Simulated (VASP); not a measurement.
# InSb (R3m) in VASP: notebook

InSb is run at these levels: PBEsol; tasks: single point.

All numbers are computed with VASP 6.6.1; they aren't measurements. Logs are shortened: lines on timing, memory, paths and dates and some standing lists are left out, and cuts for length are marked.

## Step 1: The cell of the first run

Symmetry: R3m, No. 160, trigonal system. The conventional cell has a = 4.656 Å, b = 4.656 Å, c = 11.225 Å, α = 90.00°, β = 90.00°, γ = 120.00°. In (site symmetry 3m) has 4 Sb at 2.83 to 2.84 Å within 3.7 Å. Within 3.7 Å of Sb (site symmetry 3m) lie 4 In at 2.83 to 2.84 Å.

## Step 2: Single point, PBEsol (strained cell)

INCAR

```
ALGO = Normal
EDIFF = 1E-6
ENCUT = 500
GGA = PS
GGA_COMPAT = False
ISIF = 2
ISMEAR = 0
LASPH = True
LCHARG = False
LREAL = False
LWAVE = False
NBANDS = 16
NELM = 120
PREC = Accurate
SIGMA = 0.1
```

KPOINTS

```
k-points
0
Gamma
  9 9 9
```

POSCAR

```
InSb
1.0
   -0.0347731745      3.2578117849      3.2578117849
    3.2578117849     -0.0347731745      3.2578117849
    3.2578117849      3.2578117849     -0.0347731745
In Sb
1 1
Direct
   -0.0009039423     -0.0009039423     -0.0009039423
    0.2509039423      0.2509039423      0.2509039423
```

Potentials or basis: VASP PAW PBE potentials, release 64 (In_d, Sb).

Command:

```console
$ cat potpaw_PBE.64/In_d/POTCAR potpaw_PBE.64/Sb/POTCAR > POTCAR
$ mpirun -np 1 vasp_std > vasp.out
```

OUTCAR:

```text
EDIFF = 1E-6
   ENCUT = 500
   GGA = PS
   ISIF = 2
   ISMEAR = 0
   LASPH = True
   LREAL = False
   NELM = 120
   PREC = Accurate

 ion  position               nearest neighbor table
   1  0.999  0.999  0.999-   2 2.83   2 2.84   2 2.84   2 2.84
   2  0.251  0.251  0.251-   1 2.83   1 2.84   1 2.84   1 2.84

  LATTYP: Found a trigonal (rhomboedric) cell.
 ALAT       =     4.6073728333
 COS(alpha) =     0.4892983447

  Lattice vectors:

 A1 = (  -0.0347731745,   3.2578117849,   3.2578117849)
 A2 = (   3.2578117849,  -0.0347731745,   3.2578117849)
 A3 = (   3.2578117849,   3.2578117849,  -0.0347731745)

Analysis of symmetry for initial positions (statically):
=====================================================================
 Subroutine PRICEL returns:
 Original cell was already a primitive cell.

 Routine SETGRP: Setting up the symmetry group for a
 trigonal (rhombohedral) supercell.

 Subroutine GETGRP returns: Found  6 space group operations
 (whereof  6 operations were pure point group operations)
 out of a pool of 12 trial point group operations.

The static configuration has the point symmetry C_3v.

Analysis of symmetry for dynamics (positions and initial velocities):
=====================================================================
 Subroutine PRICEL returns:
 Original cell was already a primitive cell.

 Routine SETGRP: Setting up the symmetry group for a
 trigonal (rhombohedral) supercell.

 Subroutine GETGRP returns: Found  6 space group operations
 (whereof  6 operations were pure point group operations)
 out of a pool of 12 trial point group operations.

The dynamic configuration has the point symmetry C_3v.

 Subroutine INISYM returns: Found  6 space group operations
 (whereof  6 operations are pure point group operations),
 and found     1 'primitive' translations

----------------------------------------------------------------------------------------

                                     Primitive cell

  volume of cell :      70.2596

  direct lattice vectors                    reciprocal lattice vectors
    -0.034773174  3.257811785  3.257811785    -0.151041581  0.152671159  0.152671159
[... 82 lines left out ...]
   LSORBIT =      F    spin-orbit coupling
   LASPH  =      T    aspherical Exc in radial PAW
   ENCUT  =  500.0 eV  36.75 Ry    6.06 a.u.   8.40  8.40  8.40*2*pi/ulx,y,z
   NELM   =    120;   NELMIN=  2; NELMDL= -5     # of ELM steps
   EDIFF  = 0.1E-05   stopping-criterion for ELM
   LREAL  =      F    real-space projection
   EDIFFG = 0.1E-04   stopping-criterion for IOM
   NSW    =      0    number of steps for IOM
   IBRION =     -1    ionic relax: 0-MD 1-quasi-New 2-CG
   NFREE  =      0    steps in history (QN), initial steepest desc. (CG)
   ISIF   =      2    stress and relaxation
   ISYM   =      2    0-nonsym 1-usesym 2-fastsym
   POTIM  = 0.5000    time-step for ionic-motion
   TEBEG  =    0.0;   TEEND  =   0.0 temperature during run
   PSTRESS=    0.0 pullay stress
   NELECT =      18.0000    total number of electrons
   NUPDOWN=      -1.0000    fix difference up-down
   EMIN   =  10.00;   EMAX   =-10.00  energy-range for DOS
   EFERMI =   0.00;   METHOD = LEGACY
   ISMEAR =     0;   SIGMA  =   0.10  broadening in eV -4-tet -1-fermi 0-gaus
   EFERMI_NEDOS =   21; number of points for ismear=-14 and -15
   IALGO  =     38    algorithm
   IMIX   =      4    mixing-type and parameters
     AMIX     =   0.40;   BMIX     =  1.00
     AMIX_MAG =   1.60;   BMIX_MAG =  1.00
  volume/ion in A,a.u.               =      35.13       237.07
  Fermi-wavevector in a.u.,A,eV,Ry     =   1.039753  1.964849 14.709083  1.081087
  Thomas-Fermi vector in A             =   2.174298
   LORBIT       =      0    0 simple, 1 ext, 2 COOP (PROOUT), +10 PAW based schemes
   GGA     = PS    functional components
   LHFCALC =     F    Hartree Fock is set to
   AEXX    =    0.0000 exact exchange contribution
   IVDW    =     0    specifies the selected vdW correction
   LEPSILON=     F    determine dielectric tensor
   LRPA    =     F    only Hartree local field effects (RPA)
 non-spin polarized calculation
 Gauss-broadening in eV      SIGMA  =   0.10
  energy-cutoff  :      500.00
  volume of cell :       70.26
 maximum number of plane-waves:      1810
 NGX is ok and might be reduce to    36
   NGX = 17   NGY = 17   NGZ = 17

 number of electron      18.0000000 magnetization

 Free energy of the ion-electron system (eV)
  ---------------------------------------------------
  ext. energy  EPLUGINS =         0.00000000
  ---------------------------------------------------
  free energy    TOTEN  =        -7.69496326 eV

  energy without entropy =       -7.69475390  energy(sigma->0) =       -7.69485858

 E-fermi :   4.6696     XC(G=0):  -8.7300

 val. band max:        4.5880434466   @ k =   0.0000   0.0000   0.0000
 cond. band min:       4.6946627150   @ k =   0.0000   0.0000   0.0000
 fundamental gap:      0.1066192684
 Fermi energy:         4.6696132852

 k-point     1 :       0.0000    0.0000    0.0000
  band No.  band energies     occupation
      1      -9.8515      2.00000
      2      -9.8507      2.00000
      3      -9.8507      2.00000
      4      -9.7734      2.00000
      5      -9.7734      2.00000
      6      -5.9217      2.00000
[... 433 lines left out ...]
      3      -9.8118      2.00000
      4      -9.7900      2.00000
      5      -9.7652      2.00000
      6      -4.1632      2.00000
[... 8 lines left out ...]
     15      14.6220      0.00000
     16      15.0172      0.00000

 [... further k-points ...]

------------------------ aborting loop because EDIFF is reached ----------------------------------------

  FORCE on cell =-STRESS in cart. coord.  units (eV):
  Direction    XX          YY          ZZ          XY          YZ          ZX
  --------------------------------------------------------------------------------------
  -------------------------------------------------------------------------------------
  Total       -0.2503486     -0.2503486     -0.2503486      0.1224974      0.1224974      0.1224974
  in kB       -5.7088647     -5.7088647     -5.7088647      2.7933897      2.7933897      2.7933897
  external PRESSURE =      -5.7088647 kB  Pullay stress =       0.0000000 kB

 VOLUME and BASIS-vectors are now :
 -----------------------------------------------------------------------------
  energy-cutoff  :      500.00
  volume of cell :       70.26
      direct lattice vectors                 reciprocal lattice vectors
    -0.034773174  3.257811785  3.257811785    -0.151041581  0.152671159  0.152671159
     3.257811785 -0.034773174  3.257811785     0.152671159 -0.151041581  0.152671159
     3.257811785  3.257811785 -0.034773174     0.152671159  0.152671159 -0.151041581

 POSITION                                       TOTAL-FORCE (eV/Angst)
 -----------------------------------------------------------------------------------
      6.47499      6.47499      6.47499         0.000166      0.000166      0.000166
      1.62607      1.62607      1.62607        -0.000166     -0.000166     -0.000166
 -----------------------------------------------------------------------------------
    total drift:                               -0.000055     -0.000055     -0.000055

  FREE ENERGIE OF THE ION-ELECTRON SYSTEM (eV)
  ---------------------------------------------------
  free  energy   TOTEN  =        -7.6949632557 eV

  energy  without entropy=       -7.6947538980  energy(sigma->0) =       -7.69485858
```

OSZICAR:

```text
N       E                     dE             d eps       ncg     rms          rms(c)
DAV:   1     0.109790494666E+03    0.10979E+03   -0.77101E+03  2720   0.107E+03
DAV:   2    -0.848024109554E+00   -0.11064E+03   -0.10719E+03  3064   0.271E+02
DAV:   3    -0.763480852200E+01   -0.67868E+01   -0.67660E+01  3456   0.699E+01
DAV:   4    -0.782465403013E+01   -0.18985E+00   -0.18981E+00  3536   0.137E+01
DAV:   5    -0.783358522813E+01   -0.89312E-02   -0.89311E-02  3928   0.235E+00    0.384E+00
DAV:   6    -0.771675304601E+01    0.11683E+00   -0.17321E-01  4024   0.668E+00    0.218E+00
DAV:   7    -0.769527925366E+01    0.21474E-01   -0.63735E-02  3664   0.256E+00    0.587E-01
DAV:   8    -0.769454392784E+01    0.73533E-03   -0.73416E-03  3600   0.970E-01    0.238E-01
DAV:   9    -0.769496079564E+01   -0.41687E-03   -0.81488E-04  3232   0.247E-01    0.779E-02
DAV:  10    -0.769494205939E+01    0.18736E-04   -0.43087E-05  3776   0.448E-02    0.340E-02
DAV:  11    -0.769496271822E+01   -0.20659E-04   -0.34425E-05  3120   0.470E-02    0.218E-02
DAV:  12    -0.769496325575E+01   -0.53753E-06   -0.10138E-06  2624   0.761E-03
   1 F= -.76949633E+01 E0= -.76948586E+01  d E =-.209358E-03
```

Run time: 2 min. Hardware: 1 thread of Intel Xeon (Emerald Rapids), shared host; peak memory 0.26 GiB.

Results:

```yaml
Free_energy: -7.6950 eV
Pressure: -0.6 GPa
Band_gap_on_the_k_mesh: 0.11 eV
```

Levels at points of the mesh, in eV from the valence-band top:
```csv
k point,band 7,band 8,band 9,band 10,band 11,band 12
"(0.00, 0.00, 0.00)",-0.42,0.00,0.00,0.11,2.93,2.93
```

Caveat: the cell differs from its parent crystal (strained cell); semilocal functionals underestimate gaps, and a narrow one can read as zero; the PAW data sets were made with another functional, which shifts forces and pressure a little; spin-orbit coupling is left out, which moves the levels of the heavy elements. A k mesh can miss the band edges.

## Step 3: Single point, PBEsol (strained cell)

INCAR

```
SYSTEM = InSb
PREC     = Accurate       ! precision mode
ENCUT    = 500            ! plane-wave cutoff, eV
EDIFF    = 1E-6           ! SCF threshold, eV
ISMEAR   = 0              ! smearing method
SIGMA    = 0.1            ! smearing width, eV
LREAL    = .FALSE.        ! projectors in reciprocal space
LASPH    = .TRUE.         ! aspherical terms in the spheres
NELM     = 120            ! most SCF steps
ALGO     = Normal         ! electronic algorithm
ISIF     = 2              ! what is computed and relaxed
LWAVE    = .FALSE.        ! write WAVECAR
LCHARG   = .FALSE.        ! write CHGCAR
GGA      = PS             ! functional
NBANDS   = 16             ! bands
GGA_COMPAT= .FALSE.
```

KPOINTS

```
Automatic mesh
0
G
  9 9 9
  0 0 0
```

POSCAR

```
InSb
1.0
   -0.0352482529      3.2573367065      3.2573367065
    3.2573367065     -0.0352482529      3.2573367065
    3.2573367065      3.2573367065     -0.0352482529
In Sb
1 1
Direct
   -0.0009039423     -0.0009039423     -0.0009039423
    0.2509039423      0.2509039423      0.2509039423
```

Potentials or basis: VASP PAW PBE potentials, release 64 (In_d, Sb).

Command:

```console
$ cat potpaw_PBE.64/In_d/POTCAR potpaw_PBE.64/Sb/POTCAR > POTCAR
$ mpirun -np 1 vasp_std > vasp.out
```

It took 97 s on 1 thread of Intel Xeon (Emerald Rapids), shared host; peak memory 0.26 GiB.

Results (log left out):

| Item | Value |
| --- | --- |
| Free energy | -7.6950 eV |
| Pressure | -0.6 GPa |
| Band gap on the k mesh | 0.11 eV |

Stress tensor (GPa, compression positive):
```
-0.56  0.29  0.29
 0.29 -0.56  0.29
 0.29  0.29 -0.56
```

Levels at points of the mesh, in eV from the valence-band top:
```tsv
k point	band 6	band 7	band 8	band 9	band 10	band 11	band 12	band 13
(0.00, 0.00, 0.00)	-10.51	-0.42	0.00	0.00	0.11	2.93	2.93	3.06
```

Caveat: the cell differs from its parent crystal (strained cell); semilocal functionals underestimate gaps, and a narrow one can read as zero; the PAW data sets were made with another functional, which shifts forces and pressure a little; spin-orbit coupling is left out, which moves the levels of the heavy elements.
